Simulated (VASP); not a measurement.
A run of VASP 6.6.1:

The input INCAR:

```
SYSTEM = Zr
  ALGO = Normal
  EDIFF = 1E-6
  ENCUT = 500
  GGA = PE
  GGA_COMPAT = .False.
  ISIF = 2
  ISMEAR = -1
  LASPH = .True.
  LCHARG = .False.
  LREAL = .False.
  LWAVE = .False.
  NBANDS = 19
  NELM = 120
  PREC = Accurate
  SIGMA = 0.1
```

The input KPOINTS:

```
k-points
0
Gamma
  13 13 7
  0 0 0
```

Contents of POSCAR:

```
Zr
1.0
    1.5018340000      2.6012500000      0.0000000000
   -1.5018340000      2.6012500000      0.0000000000
    0.0000000000      0.0000000000      4.7523870000
Zr
2
Direct
    0.3333300000      0.3333400000      0.2500000000
    0.6666600000      0.6666700000      0.7500000000
```

Potentials or basis: VASP PAW PBE potentials, release 64 (Zr_sv).

Command:

```bash
$ cat potpaw_PBE.64/Zr_sv/POTCAR > POTCAR
$ mpirun -np 1 vasp_std > vasp.out
```

Hardware: 1 thread of Intel Xeon 8481C, on a shared host.

Q: How long does it take, and how much memory?

A: Run time: 90 s on 1 thread of Intel Xeon 8481C, on a shared host, peak memory 0.23 GiB. Counts: scf iterations 11, k points 196.
